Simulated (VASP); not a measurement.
# K: single point with PBEsol

K:

```
CELL_PARAMETERS angstrom
4.56221 -0.00810 -0.02884
-0.00810 4.49122 -0.02474
-0.02884 -0.02474 4.50389
ATOMIC_POSITIONS crystal
K 0.00000 0.00000 0.00000
```

This cell differs from its parent crystal: the cell strained at random.

```json
{
 "Program": "VASP 6.6.1",
 "Task": "single point",
 "Functional": "PBEsol",
 "Potentials or basis": "VASP PAW PBE potentials, release 64 (K_sv)",
 "Cutoff": "500 eV",
 "k mesh": "8 × 8 × 8",
 "Occupations": "gaussian, width 0.1 eV",
 "Spin": "no spin polarisation",
 "Dipole correction": "no",
 "Further INCAR settings": "ALGO = Normal; EDIFF = 1e-06; NBANDS = 10"
}
```

| Property | Result |
| --- | --- |
| Pressure | -0.4 GPa |
| Band gap on the k mesh | zero (an odd number of electrons rules out a gap without spin polarisation) |

Levels at points of the mesh, in eV from the Fermi level:
| k point | band 1 | band 2 | band 3 | band 4 | band 5 | band 6 | band 7 | band 8 | band 9 |
| --- | --- | --- | --- | --- | --- | --- | --- | --- | --- |
| (0.00, 0.00, 0.00) | -32.29 | -15.80 | -15.80 | -15.80 | -1.87 | 2.83 | 2.86 | 5.59 | 5.78 |
| (0.50, 0.00, 0.00) | -32.28 | -15.85 | -15.79 | -15.79 | -0.13 | 0.17 | 3.39 | 4.50 | 4.52 |
| (0.00, 0.50, 0.00) | -32.28 | -15.85 | -15.79 | -15.79 | -0.05 | 0.21 | 3.42 | 4.39 | 4.48 |
| (0.50, 0.50, 0.00) | -32.28 | -15.85 | -15.84 | -15.79 | 1.24 | 1.83 | 1.88 | 1.93 | 4.86 |
| (0.00, 0.00, 0.50) | -32.28 | -15.85 | -15.79 | -15.79 | -0.06 | 0.20 | 3.41 | 4.40 | 4.51 |
| (0.50, 0.00, 0.50) | -32.28 | -15.84 | -15.84 | -15.79 | 1.24 | 1.81 | 1.84 | 1.94 | 4.88 |
| (0.00, 0.50, 0.50) | -32.28 | -15.84 | -15.84 | -15.79 | 1.25 | 1.89 | 1.91 | 2.00 | 4.80 |
| (0.50, 0.50, 0.50) | -32.28 | -15.84 | -15.84 | -15.83 | 2.24 | 2.29 | 2.35 | 3.69 | 3.74 |

It used 130 s of CPU time on 1 thread of Intel(R) Xeon(R) Processor (Emerald Rapids) (shared host).

Caveat: the cell differs from its parent crystal (the cell strained at random); the PAW data sets were made with another functional, which shifts forces and pressure a little.
